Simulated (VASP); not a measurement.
# Zr2Si5O4 (an interface model) in VASP: notebook

Zr2Si5O4 (an interface model) is run at these levels: PBE; tasks: single point.

All numbers are computed with VASP 6.6.1; they aren't measurements. Logs are shortened: lines on timing, memory, paths and dates and some standing lists are left out, and cuts for length are marked.

### 1 The cell of the first run

The cell holds layers of an interface, 44 atoms: a = 5.470 Å, b = 5.470 Å, c = 24.628 Å, α = 90.00°, β = 90.00°, γ = 90.00°.

### 2 Single point, PBE

INCAR reads:

```
SYSTEM = Zr2Si5O4
PREC = Accurate ; ENCUT = 520
EDIFF = 1E-7 ; ISMEAR = 0
SIGMA = 0.05 ; LREAL = Auto
LASPH = .TRUE. ; NELM = 80
ALGO = Normal ; ISIF = 2
LWAVE = .FALSE. ; LCHARG = .FALSE.
GGA = PE ; NBANDS = 164
LUSENCCL = .FALSE.
```

KPOINTS reads:

```
regular mesh
0
G
  5 5 1
  0 0 0
```

POSCAR reads:

```
Zr2Si5O4
1.0
    5.4700937548      0.0000000000      0.0000000000
    0.0000000000      5.4700937548      0.0000000000
    0.0000000000      0.0000000000     24.6278492784
Si O Zr
20 16 8
Direct
    0.1388936949      0.3977083058      0.0082442308
   -0.2195855264      0.7541910754      0.0224257266
   -0.5438683516      0.5518164426      0.0678636829
   -0.0222105666      0.0831445078      0.0670646944
   -0.2876911656      0.3021680177      0.1244882941
   -0.7658361374      0.8253406641      0.1226761661
   -1.0142229624      0.5561770657      0.1760741272
   -0.5138706831      0.0463200538      0.1820785973
   -0.7613099946      0.3039812480      0.2341223607
   -1.2547825242      0.7933466109      0.2352987325
   -1.4908475976      0.5299953545      0.2907170273
   -0.9989655655      0.0426684977      0.2897137679
   -1.2380527258      0.2800194780      0.3492885471
   -1.7397228695      0.7875834525      0.3423285867
   -1.9639842311      0.5346076391      0.4010083807
   -1.4876258495      0.0078994855      0.4016887547
   -1.7123487674      0.2756943020      0.4570372165
   -2.2311355653      0.7548833942      0.4579277729
   -2.3798845634      0.4202281463      0.5123512609
   -2.0561178740      0.1022723277      0.5009997354
   -1.9683582361      0.0415087214      0.5679210996
   -1.8915101184     -0.4500186713      0.5734119432
   -1.4277681443     -0.4521074779      0.6514541349
   -1.4447437789      0.0388236407      0.6497423967
   -1.9241393917     -0.9130448212      0.6700644766
   -1.9434682688     -0.4070628758      0.6744564512
   -1.5040134518     -0.3643446622      0.7505929157
   -1.3425691796     -0.8650212410      0.7501992571
   -2.0016481561     -0.1902804078      0.7769877762
   -1.8408360181     -0.6912328639      0.7750642825
   -1.4099076055     -0.6342298901      0.8520069628
   -1.4211102536     -0.1385095254      0.8576649067
   -1.9089114124     -1.1120016516      0.8776846014
   -1.9114644797     -0.6102182284      0.8737975736
   -1.3593782807     -0.6426031583      0.9531841530
   -1.3515410928     -1.1406040094      0.9618207571
   -1.7490785425     -0.1847302957      0.6192171156
   -2.1223248152     -0.6548407845      0.6130988990
   -1.2350307780     -0.1835030100      0.7071922595
   -1.6213890805     -0.6930245289      0.7065100233
   -1.7155815613     -0.3670467650      0.8203625906
   -2.1065083075     -0.8745955460      0.8197691649
   -1.2021781241     -0.3889231627      0.9051402927
   -1.5758908380     -0.8618244512      0.9164628851
```

Potentials or basis: VASP PAW PBE potentials, release 64 (Si, O, Zr_sv).

Run with:

```bash
$ cat potpaw_PBE.64/Si/POTCAR potpaw_PBE.64/O/POTCAR potpaw_PBE.64/Zr_sv/POTCAR > POTCAR
$ mpirun -np 1 vasp_std > vasp.out
```

OUTCAR:

```text
SYSTEM = Zr2Si5O4
   PREC = Accurate
   ENCUT = 520
   EDIFF = 1E-7
   ISMEAR = 0
   LREAL = Auto
   LASPH = .TRUE.
   NELM = 80
   ISIF = 2
   GGA = PE

 ion  position               nearest neighbor table
   1  0.139  0.398  0.008-   4 2.42   3 2.42   2 2.79  44 3.09  43 3.36
   2  0.780  0.754  0.022-  36 1.75   4 2.37   3 2.37   1 2.79  43 2.99
   3  0.456  0.552  0.068-   6 2.35   2 2.37   5 2.40   1 2.42
   4  0.978  0.083  0.067-   5 2.35   2 2.37   6 2.41   1 2.42
   5  0.712  0.302  0.124-   8 2.35   4 2.35   3 2.40   7 2.40
   6  0.234  0.825  0.123-   8 2.35   3 2.35   7 2.40   4 2.41
   7  0.986  0.556  0.176-  10 2.35   6 2.40   5 2.40   9 2.42
   8  0.486  0.046  0.182-   9 2.34   5 2.35   6 2.35  10 2.38
[... 9 lines left out ...]
  18  0.769  0.755  0.458-  15 2.36  20 2.38  16 2.41  19 2.41
  19  0.620  0.420  0.512-  17 2.41  18 2.41  20 2.50  38 2.88
  20  0.944  0.102  0.501-  21 1.75  17 2.37  18 2.38  19 2.50  38 3.09
  21  0.032  0.042  0.568-  20 1.75  37 2.14  38 2.17
  22  0.108  0.550  0.573-  38 1.95  37 2.00
  23  0.572  0.548  0.651-  40 2.17  38 2.22  39 2.27  37 2.42
  24  0.555  0.039  0.650-  39 2.19  37 2.20  40 2.24  38 2.59
  25  0.076  0.087  0.670-  37 2.17  40 2.24  38 2.27  39 2.43
  26  0.057  0.593  0.674-  37 2.11  39 2.17  38 2.25  40 2.48
  27  0.496  0.636  0.751-  39 2.07  41 2.07  40 2.20
  28  0.657  0.135  0.750-  40 2.09  39 2.12  42 2.15
  29  0.998  0.810  0.777-  42 2.10  41 2.13  39 2.14
  30  0.159  0.309  0.775-  40 2.07  42 2.08  41 2.20
  31  0.590  0.366  0.852-  43 2.19  44 2.21  42 2.26  41 2.35
  32  0.579  0.861  0.858-  43 2.16  41 2.24  44 2.26  42 2.43
  33  0.091  0.888  0.878-  42 2.21  41 2.25  43 2.31  44 2.47
  34  0.089  0.390  0.874-  43 2.14  41 2.16  42 2.24  44 2.52
  35  0.641  0.357  0.953-  44 1.91  43 2.02
  36  0.648  0.859  0.962-   2 1.75  43 2.11  44 2.25
  37  0.251  0.815  0.619-  22 2.00  26 2.11  21 2.14  25 2.17  24 2.20  23 2.42  38 3.29  39 3.43
                            40 3.51  38 3.55  39 3.55  40 3.58
  38  0.878  0.345  0.613-  22 1.95  21 2.17  23 2.22  26 2.25  25 2.27  24 2.59  19 2.88  20 3.09
                            37 3.29  39 3.52  37 3.55  40 3.58  40 3.58  39 3.76
  39  0.765  0.816  0.707-  27 2.07  28 2.12  29 2.14  26 2.17  24 2.19  23 2.27  25 2.43  42 3.32
                            40 3.42  37 3.43  40 3.50  38 3.52  37 3.55  38 3.76
  40  0.379  0.307  0.707-  30 2.07  28 2.09  23 2.17  27 2.20  25 2.24  24 2.24  26 2.48  41 3.36
                            39 3.42  39 3.50  37 3.51  38 3.58  37 3.58  38 3.58
  41  0.284  0.633  0.820-  27 2.07  29 2.13  34 2.16  30 2.20  32 2.24  33 2.25  31 2.35  40 3.36
                            43 3.39  42 3.44  43 3.50  42 3.50  44 3.68  44 3.72
  42  0.893  0.125  0.820-  30 2.08  29 2.10  28 2.15  33 2.21  34 2.24  31 2.26  32 2.43  39 3.32
                            43 3.43  41 3.44  44 3.50  41 3.50  43 3.55  44 3.76
  43  0.798  0.611  0.905-  35 2.02  36 2.11  34 2.14  32 2.16  31 2.19  33 2.31   2 2.99  44 3.31
                             1 3.36  41 3.39  42 3.43  41 3.50  44 3.55  42 3.55
  44  0.424  0.138  0.916-  35 1.91  31 2.21  36 2.25  32 2.26  33 2.47  34 2.52   1 3.09  43 3.31
                            42 3.50  43 3.55  41 3.68  41 3.72  42 3.76

  LATTYP: Found a simple tetragonal cell.
 ALAT       =     5.4700937548
 C/A-ratio  =     4.5022718773

  Lattice vectors:

 A1 = (   5.4700937548,   0.0000000000,   0.0000000000)
 A2 = (   0.0000000000,   5.4700937548,   0.0000000000)
 A3 = (   0.0000000000,   0.0000000000,  24.6278492784)

Analysis of symmetry for initial positions (statically):
=====================================================================
 Subroutine PRICEL returns:
 Original cell was already a primitive cell.

 Routine SETGRP: Setting up the symmetry group for a
 simple tetragonal supercell.

 Subroutine GETGRP returns: Found  1 space group operations
 (whereof  1 operations were pure point group operations)
 out of a pool of 16 trial point group operations.

The static configuration has the point symmetry C_1 .

Analysis of symmetry for dynamics (positions and initial velocities):
=====================================================================
 Subroutine PRICEL returns:
 Original cell was already a primitive cell.

 Routine SETGRP: Setting up the symmetry group for a
 simple tetragonal supercell.

 Subroutine GETGRP returns: Found  1 space group operations
 (whereof  1 operations were pure point group operations)
 out of a pool of 16 trial point group operations.

The dynamic configuration has the point symmetry C_1 .

 Subroutine INISYM returns: Found  1 space group operations
 (whereof  1 operations are pure point group operations),
 and found     1 'primitive' translations

----------------------------------------------------------------------------------------

                                     Primitive cell

  volume of cell :     736.9127
[... 115 lines left out ...]
     0.000000000  0.000000000  0.040604439     0.000000000  0.000000000  1.000000000

  Length of vectors
     0.036562445  0.036562445  0.040604439

  Shift w.r.t. Gamma in fractional coordinates (k-lattice)
     0.000000000  0.000000000  0.000000000

 Subroutine IBZKPT returns following result:
 ===========================================

 Found     13 irreducible k-points:

 Following reciprocal coordinates:
            Coordinates               Weight
  0.000000  0.000000  0.000000      1.000000
  0.200000  0.000000  0.000000      2.000000
  0.000000  0.200000  0.000000      2.000000
  0.400000  0.000000  0.000000      2.000000
  0.000000  0.400000  0.000000      2.000000
  0.200000  0.200000  0.000000      2.000000
 -0.200000  0.200000  0.000000      2.000000
  0.400000  0.200000  0.000000      2.000000
 -0.200000  0.400000  0.000000      2.000000
 -0.400000  0.200000  0.000000      2.000000
  0.200000  0.400000  0.000000      2.000000
  0.400000  0.400000  0.000000      2.000000
 -0.400000  0.400000  0.000000      2.000000
   k-points           NKPTS =     13   k-points in BZ     NKDIM =     13   number of bands    NBANDS=    164
   number of dos      NEDOS =    301   number of ions     NIONS =     44
   total plane-waves  NPLWV = 338688
   dimension x,y,z NGX =    42 NGY =   42 NGZ =  192
   dimension x,y,z NGXF=    84 NGYF=   84 NGZF=  384
   ions per type =              20  16   8
   NGX,Y,Z   is equivalent  to a cutoff of  12.76, 12.76, 12.96 a.u.
   NGXF,Y,Z  is equivalent  to a cutoff of  25.53, 25.53, 25.92 a.u.
 SYSTEM =  Zr2Si5O4
   PREC   = accura    normal or accurate (medium, high low for compatibility)
   ISTART =      0    job   : 0-new  1-cont  2-samecut
   ICHARG =      2    charge: 1-file 2-atom 10-const
   ISPIN  =      1    spin polarized calculation?
   LNONCOLLINEAR =      F non collinear calculations
   LSORBIT =      F    spin-orbit coupling
   LASPH  =      T    aspherical Exc in radial PAW
   ENCUT  =  520.0 eV  38.22 Ry    6.18 a.u.  10.17 10.17 45.79*2*pi/ulx,y,z
   NELM   =     80;   NELMIN=  2; NELMDL= -5     # of ELM steps
   EDIFF  = 0.1E-06   stopping-criterion for ELM
   LREAL  =      T    real-space projection
   EDIFFG = 0.1E-05   stopping-criterion for IOM
   NSW    =      0    number of steps for IOM
   IBRION =     -1    ionic relax: 0-MD 1-quasi-New 2-CG
   NFREE  =      0    steps in history (QN), initial steepest desc. (CG)
   ISIF   =      2    stress and relaxation
   ISYM   =      2    0-nonsym 1-usesym 2-fastsym
   POTIM  = 0.5000    time-step for ionic-motion
   TEBEG  =    0.0;   TEEND  =   0.0 temperature during run
   PSTRESS=    0.0 pullay stress
   NELECT =     272.0000    total number of electrons
   NUPDOWN=      -1.0000    fix difference up-down
   EMIN   =  10.00;   EMAX   =-10.00  energy-range for DOS
   EFERMI =   0.00;   METHOD = LEGACY
   ISMEAR =     0;   SIGMA  =   0.05  broadening in eV -4-tet -1-fermi 0-gaus
   EFERMI_NEDOS =   21; number of points for ismear=-14 and -15
   IALGO  =     38    algorithm
   IMIX   =      4    mixing-type and parameters
     AMIX     =   0.40;   BMIX     =  1.00
     AMIX_MAG =   1.60;   BMIX_MAG =  1.00
  volume/ion in A,a.u.               =      16.75       113.02
  Fermi-wavevector in a.u.,A,eV,Ry     =   1.174336  2.219174 18.763326  1.379066
  Thomas-Fermi vector in A             =   2.310735
   LORBIT       =      0    0 simple, 1 ext, 2 COOP (PROOUT), +10 PAW based schemes
   GGA     = PE    functional components
   LHFCALC =     F    Hartree Fock is set to
   AEXX    =    0.0000 exact exchange contribution
   IVDW    =     0    specifies the selected vdW correction
   LEPSILON=     F    determine dielectric tensor
   LRPA    =     F    only Hartree local field effects (RPA)
 non-spin polarized calculation
 Gauss-broadening in eV      SIGMA  =   0.05
  energy-cutoff  :      520.00
  volume of cell :      736.91
 maximum number of plane-waves:     19880
 NGX is ok and might be reduce to    42
   NGX = 21   NGY = 21   NGZ = 91

 number of electron     271.9999995 magnetization

 Free energy of the ion-electron system (eV)
  ---------------------------------------------------
  ext. energy  EPLUGINS =         0.00000000
  ---------------------------------------------------
  free energy    TOTEN  =      -331.61192298 eV

  energy without entropy =     -331.61192298  energy(sigma->0) =     -331.61192298

 E-fermi :   6.3555     XC(G=0):  -9.8301

 val. band max:        6.0551533958   @ k =  -0.2000   0.2000   0.0000
 cond. band min:       6.8120014959   @ k =   0.0000   0.0000   0.0000
 fundamental gap:      0.7568481001
 Fermi energy:         6.3555011796

 k-point     1 :       0.0000    0.0000    0.0000
  band No.  band energies     occupation
      1     -44.6021      2.00000
      2     -44.5862      2.00000
      3     -44.5614      2.00000
      4     -44.5588      2.00000
      5     -44.5334      2.00000
      6     -44.4852      2.00000
[... 1952 lines left out ...]
    147       7.8990      0.00000
    148       8.0046      0.00000
 [bands above 148 left out]

------------------------ aborting loop because EDIFF is reached ----------------------------------------

  FORCE on cell =-STRESS in cart. coord.  units (eV):
  Direction    XX          YY          ZZ          XY          YZ          ZX
  --------------------------------------------------------------------------------------
  -------------------------------------------------------------------------------------
  Total      -27.0678719    -19.9483295     -0.2053036      6.6935287     10.5754303    -12.7231597
  in kB      -58.8502982    -43.3711650     -0.4463660     14.5529046     22.9928392    -27.6623794
  external PRESSURE =     -34.2226097 kB  Pullay stress =       0.0000000 kB

 VOLUME and BASIS-vectors are now :
 -----------------------------------------------------------------------------
  energy-cutoff  :      520.00
  volume of cell :      736.91
      direct lattice vectors                 reciprocal lattice vectors
     5.470093755  0.000000000  0.000000000     0.182812223  0.000000000  0.000000000
     0.000000000  5.470093755  0.000000000     0.000000000  0.182812223  0.000000000
     0.000000000  0.000000000 24.627849278     0.000000000  0.000000000  0.040604439

 POSITION                                       TOTAL-FORCE (eV/Angst)
 -----------------------------------------------------------------------------------
      0.75976      2.17550      0.20304        -0.000797     -0.004262      0.005015
      4.26894      4.12550      0.55230         0.007138     -0.006401      0.025524
      2.49508      3.01849      1.67134         0.001476      0.002294      0.003449
      5.34860      0.45481      1.65166        -0.001990     -0.000242      0.000517
      3.89640      1.65289      3.06588         0.000011     -0.003306     -0.001646
      1.28090      4.51469      3.02125         0.001342      0.000505      0.001217
[... 36 lines left out ...]
      4.36416      3.34265     22.29166         0.036687      0.029268     -0.004359
      2.31992      0.75583     22.57051        -0.083962     -0.068160     -0.018050
 -----------------------------------------------------------------------------------
    total drift:                               -0.005367      0.003570      0.002861

  FREE ENERGIE OF THE ION-ELECTRON SYSTEM (eV)
  ---------------------------------------------------
  free  energy   TOTEN  =      -331.6119229837 eV

  energy  without entropy=     -331.6119229837  energy(sigma->0) =     -331.61192298
```

Run time: 3.7 min. Hardware: 1 × NVIDIA H100 80GB with 1 thread of AMD EPYC 7R13 (Zen 3), shared host; peak memory 2.1 GiB.

Results:

```yaml
Free_energy: -331.6119 eV
Pressure: -3.4 GPa
Largest_force: 0.110 eV/Å
Band_gap_on_the_k_mesh: 0.76 eV (least direct gap 0.77 eV)
```

Forces in eV/Å, atoms in the order of the input:
```
Si  -0.001 -0.004  0.005
Si   0.007 -0.006  0.026
Si   0.001  0.002  0.003
Si  -0.002  0.000  0.001
Si   0.000 -0.003 -0.002
Si   0.001  0.001  0.001
Si  -0.001  0.001  0.002
Si   0.000  0.000 -0.003
Si   0.003 -0.002 -0.001
Si   0.002  0.000  0.000
Si  -0.002  0.005 -0.002
Si   0.001 -0.002 -0.002
Si   0.001 -0.001 -0.001
Si   0.002 -0.002 -0.001
Si   0.000  0.001  0.000
Si  -0.002  0.003 -0.001
Si   0.002 -0.001  0.000
Si   0.003  0.001 -0.001
Si  -0.003 -0.004 -0.004
Si  -0.012  0.008 -0.036
O    0.008 -0.011  0.018
O    0.020 -0.004 -0.067
O   -0.003  0.011 -0.017
O    0.004  0.011 -0.010
O   -0.009  0.002  0.014
O    0.003 -0.006  0.016
O    0.007  0.004 -0.005
O    0.001  0.012  0.010
O    0.001 -0.016 -0.008
O   -0.005 -0.002  0.008
O   -0.005 -0.003 -0.011
O   -0.005  0.005 -0.009
O    0.010 -0.005  0.013
O    0.016 -0.016  0.015
O    0.041  0.034  0.069
O   -0.020  0.019 -0.002
Zr   0.045  0.037 -0.009
Zr  -0.066 -0.043  0.013
Zr   0.017 -0.007 -0.012
Zr  -0.009 -0.003 -0.016
Zr   0.010  0.013  0.013
Zr  -0.016  0.011  0.015
Zr   0.037  0.029 -0.004
Zr  -0.084 -0.068 -0.018
```

Levels at points of the mesh, in eV from the valence-band top:
| k point | band 133 | band 134 | band 135 | band 136 | band 137 | band 138 | band 139 | band 140 |
| --- | --- | --- | --- | --- | --- | --- | --- | --- |
| (0.00, 0.00, 0.00) | -0.65 | -0.34 | -0.10 | -0.01 | 0.76 | 0.90 | 1.03 | 1.11 |

(Continued in part 2 of 2.)
